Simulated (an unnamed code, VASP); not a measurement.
## Two plane-wave programs on Cr

The input INCAR:

```
SYSTEM = Cr
PREC = Accurate
ENCUT = 520
EDIFF = 1E-6
ISMEAR = -1
SIGMA = 0.05
LREAL = .FALSE.
LASPH = .TRUE.
NELM = 150
ALGO = Normal
ISIF = 2
LWAVE = .FALSE.
LCHARG = .FALSE.
ISPIN = 2
MAGMOM = 3.003 -3.003
LORBIT = 11
LMAXMIX = 4
GGA = RP
NBANDS = 23
```

KPOINTS

```
regular mesh
0
G
  11 11 11
  0 0 0
```

Contents of POSCAR:

```
Cr
1.0
    0.0000000000      2.8787293874      2.8787293874
    2.8787293874      0.0000000000      2.8787293874
    2.8787293874      2.8787293874      0.0000000000
Cr
2
Direct
    0.1250000000      0.1250000000      0.1250000000
    0.8750000000      0.8750000000      0.8750000000
```

Input for the unnamed code:

```yaml
crystal:
  lattice:
    - [0.0, 2.8787293874, 2.8787293874]
    - [2.8787293874, 0.0, 2.8787293874]
    - [2.8787293874, 2.8787293874, 0.0]
  atoms:
    - { symbol: Cr, position: [0.125, 0.125, 0.125], spin: 3.003 }
    - { symbol: Cr, position: [0.875, 0.875, 0.875], spin: -3.003 }
hamiltonian:
  xc: rpbe
  pseudopotentials:
    kind: paw
    paw:
      Cr: "pseudopotentials/Cr.paw"
basis:
  ecutwfc: 420
  fft_grid_basis: typed
kpoints:
  mp_grid: { grid: [11, 11, 11], shift: [0, 0, 0] }
magnetization:
  spin_polarized: true
scf:
  occupations: { method: fermi_dirac, width: 0.05 }
  lower_state_search: "off"
output:
  stress: true
```

Alike in both runs: task single point; functional RPBE; k mesh 11 × 11 × 11; occupations fermi-dirac, width 0.05 eV; collinear spin.

```csv
,VASP,unnamed code
version,VASP 6.6.1,unnamed code
potentials or method,"VASP PAW PBE potentials, release 64 (Cr_pv)","plane waves (420 eV) with PAW, scalar-relativistic"
plane-wave cutoff (eV),520,420
valence electrons in the cell,24,28
```

|  | VASP | unnamed code | unnamed code less VASP |
| --- | --- | --- | --- |
| pressure (GPa) | -1.5 | -1.6 | -0.11 |
| net moment per atom (μB) | 0.00 | 0.00 | 0.000 |
| size of the moment on the site where the two differ most (μB) | 3.39 | 3.19 | -0.202 |

VASP's potentials were made for PBE, not for RPBE. Site moments also hang on the region over which each program counts them. VASP's potentials hold 24 valence electrons a cell and the unnamed code's 28, so a difference there can come from the potentials and not from the codes.

How long it took:

- unnamed code: 5.7 s of wall time on 2 threads of an Arm Neoverse V2.

Each time is that of a single run on a shared host, so it is rough. A time includes anything else that the run computed. The unnamed code was a development build. These times show the scale of the cost.
